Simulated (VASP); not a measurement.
A run of VASP 6.6.1 is set up as follows.

The input INCAR:

```
SYSTEM = Li2O
  PREC = Accurate
  ENCUT = 750
  EDIFF = 1E-6
  ISMEAR = 0
  SIGMA = 0.02
  LREAL = .FALSE.
  LASPH = .TRUE.
  NELM = 120
  ALGO = Normal
  ISIF = 2
  LWAVE = .FALSE.
  LCHARG = .FALSE.
  GGA = PS
  NBANDS = 13
  GGA_COMPAT = .FALSE.
```

File KPOINTS:

```
regular mesh
0
G
  8 8 8
  0 0 0
```

Contents of POSCAR:

```
Li2O
1.0
    0.0000000000      2.3850437450      2.3850437450
    2.3850437450      0.0000000000      2.3850437450
    2.3850437450      2.3850437450      0.0000000000
Li O
2 1
Direct
    0.2500000000      0.2500000000      0.2500000000
    0.7500000000      0.7500000000      0.7500000000
    0.0000000000      0.0000000000      0.0000000000
```

Potentials or basis: VASP PAW PBE potentials, release 64 (Li_sv, O).

Command:

```sh
$ cat potpaw_PBE.64/Li_sv/POTCAR potpaw_PBE.64/O/POTCAR > POTCAR
$ mpirun -np 1 vasp_std > vasp.out
```

**Question.** Estimate the pressure.

**Answer.** -8.1 GPa.

**Question.** What does it give for the band gap on the k mesh?

**Answer.** 4.49 eV, direct.

Caveat: the cell differs from its parent crystal (functional PBEsol, strained); the PAW data sets were made with another functional, which shifts forces and pressure a little. A k mesh can miss the band edges.

The PBEsol single point behind this (3 atoms in its input) took 18 s of wall time on one MPI rank of Intel Xeon Platinum 8259CL (Skylake/Cascade Lake). The host was shared with other jobs.
